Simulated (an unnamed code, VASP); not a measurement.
SiGe3O8 in VASP and in the unnamed code

```
CELL_PARAMETERS angstrom
5.05332 0.00000 0.00000
0.00000 5.05332 0.00000
0.00000 0.00000 7.60589
ATOMIC_POSITIONS crystal
Si 0.50000 0.50000 0.00000
Ge 0.50000 0.00000 0.75725
Ge 0.00000 0.50000 0.24275
Ge 0.00000 0.00000 0.50000
O 0.24935 0.85113 0.62909
O 0.73951 0.36763 0.11628
O 0.85113 0.75065 0.37091
O 0.36763 0.26049 0.88372
O 0.14887 0.24935 0.37091
O 0.63237 0.73951 0.88372
O 0.75065 0.14887 0.62909
O 0.26049 0.63237 0.11628
```

Alike in both runs: functional PBE; k mesh 4 × 4 × 4; occupations gaussian, width 0.1 eV; no spin polarisation.

The unnamed code relaxed the structure, and its values are those at the end. VASP's run is a single point on that final structure, the one shown.

|  | VASP | unnamed code |
| --- | --- | --- |
| version | VASP 6.6.1 | unnamed code |
| potentials or method | VASP PAW PBE potentials, release 64 (Si, Ge_d, O) | scalar-relativistic, plane waves, PAW |
| plane-wave cutoff (eV) | 600 | 420 |
| valence electrons in the cell | 94 | 94 |

The unnamed code gave:

| Quantity | Value |
| --- | --- |
| gap on the k mesh at the Fermi level (eV) | 3.95 |
| least direct gap on the mesh (eV) | 3.99 |
| pressure (GPa) | 0.0 |
| rms of the force components (eV/Å) | 0.014 |

Q: Which values does VASP return?

A: gap on the k mesh at the Fermi level (eV): 3.94; least direct gap on the mesh (eV): 3.97; pressure (GPa): -0.4; rms of the force components (eV/Å): 0.026.

With one functional, cell and mesh, what is left measures potentials, basis and numerics.

Time and hardware:

|  | VASP | unnamed code |
| --- | --- | --- |
| wall time | not given | 261 s |
| run on | 1 core | 1 thread |
| processor | virtual AMD Turin | Intel Xeon at 2.7 GHz |
| launch command | `mpirun -np 1 vasp_std > vasp.out` | `dft run input.yaml --threads 1 --pin off --max-ram 2560MiB --backend cpu --events-out ev --progress --plain --runs-dir out` |

Each run was timed once on a host shared with other jobs, which can slow it. The unnamed code's time covers its whole relaxation, of 11 steps. The unnamed code was a development build.
